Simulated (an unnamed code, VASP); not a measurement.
# One calculation of Li2Be3C2, two programs

The input INCAR:

```
SYSTEM = Li2Be3C2
  PREC = Accurate
  ENCUT = 600
  EDIFF = 1E-6
  ISMEAR = 0
  SIGMA = 0.1
  LREAL = .False.
  LASPH = .True.
  NELM = 100
  ALGO = Normal
  ISIF = 3
  LWAVE = .False.
  LCHARG = .False.
  GGA = PE
  IBRION = 2
  NSW = 100
  EDIFFG = -0.01
```

File KPOINTS:

```
Automatic mesh
0
Gamma
  18 18 4
  0 0 0
```

File POSCAR:

```
Li2Be3C2
1.0
    2.4908843394      0.0000000000      0.0000000000
   -1.2454421697      2.1571691158      0.0000000000
    0.0000000000      0.0000000000     12.7206821668
Li Be C
2 3 2
Direct
    0.6666666667      0.3333333333      0.8295643320
    0.3333333333      0.6666666667      0.1704356680
    0.3333333333      0.6666666667      0.6638656101
    0.6666666667      0.3333333333      0.3361343899
    0.0000000000      0.0000000000      0.0000000000
    0.3333333333      0.6666666667      0.5104121795
    0.6666666667      0.3333333333      0.4895878205
```

Input for the unnamed code:

```yaml
crystal:
  lattice:
    - [2.4908843394, 0.0, 0.0]
    - [-1.2454421697, 2.1571691158, 0.0]
    - [0.0, 0.0, 12.7206821668]
  atoms:
    - { symbol: Li, position: [0.6666666667, 0.3333333333, 0.829564332] }
    - { symbol: Li, position: [0.3333333333, 0.6666666667, 0.170435668] }
    - { symbol: Be, position: [0.3333333333, 0.6666666667, 0.6638656101] }
    - { symbol: Be, position: [0.6666666667, 0.3333333333, 0.3361343899] }
    - { symbol: Be, position: [0.0, 0.0, 0.0] }
    - { symbol: C, position: [0.3333333333, 0.6666666667, 0.5104121795] }
    - { symbol: C, position: [0.6666666667, 0.3333333333, 0.4895878205] }
basis:
  ecutwfc: 420
kpoints:
  mp_grid: { grid: [18, 18, 4] }
hamiltonian:
  xc: pbe
scf:
  occupations: { method: gaussian, width: 0.1 }
output:
  forces: true
  stress: true
  eigenvalues: true
  write_density: true
  write_potential: true
  elf: true
  volumetric_format: npy
relax:
  adjacent_minimum: "off"
  f_tol: 0.01
  max_steps: 80
  cell: { stress_tol: 0.05 }
```

Change from the starting cell: species swapped into the Mg2H2O3 type (P-3m1, No. 164).

Alike in both runs: task relaxation of cell and atoms; functional PBE; k mesh 18 × 18 × 4; occupations gaussian, width 0.1 eV; no spin polarisation.

|  | VASP | unnamed code |
| --- | --- | --- |
| version | VASP 6.6.1 | unnamed code |
| potentials or method | VASP PAW PBE potentials, release 64 (Li_sv, Be, C), cutoff 600 eV | scalar-relativistic, plane waves, PAW |
| valence electrons in the cell | 20 | 20 |

|  | VASP | unnamed code | unnamed code less VASP |
| --- | --- | --- | --- |
| gap on the k mesh at the Fermi level, each at its own relaxed structure (eV) | none | none | - |
| relaxed volume (Å³/atom) | 11.39 | 12.46 | +1.068 |
| relaxed length of the cell vector where the two differ most in proportion (Å) | 15.706 | 17.185 | +1.4791 |

A gap of «none» marks a metal or a gap that the smearing closes. One of these differences is far larger than is usual between the two programs; its cause wasn't traced.

Noted on VASP's run: the cutoff is under 1.25 times that of the potentials, so the pressure is a little rough; the volume moved by over 15 %.

Time and hardware:

- unnamed code: 300 s of wall time on 1 thread of an Arm Neoverse V2, started by `dft run input.yaml --threads 1 --pin off --max-ram 2048MiB --backend cpu --events-out ev --progress --plain --runs-dir out`.

Each time is that of a single run on a host shared with other jobs, which can slow it. The unnamed code's time covers its whole relaxation, of 29 steps. The unnamed code was a development build. These times show the scale of the cost.
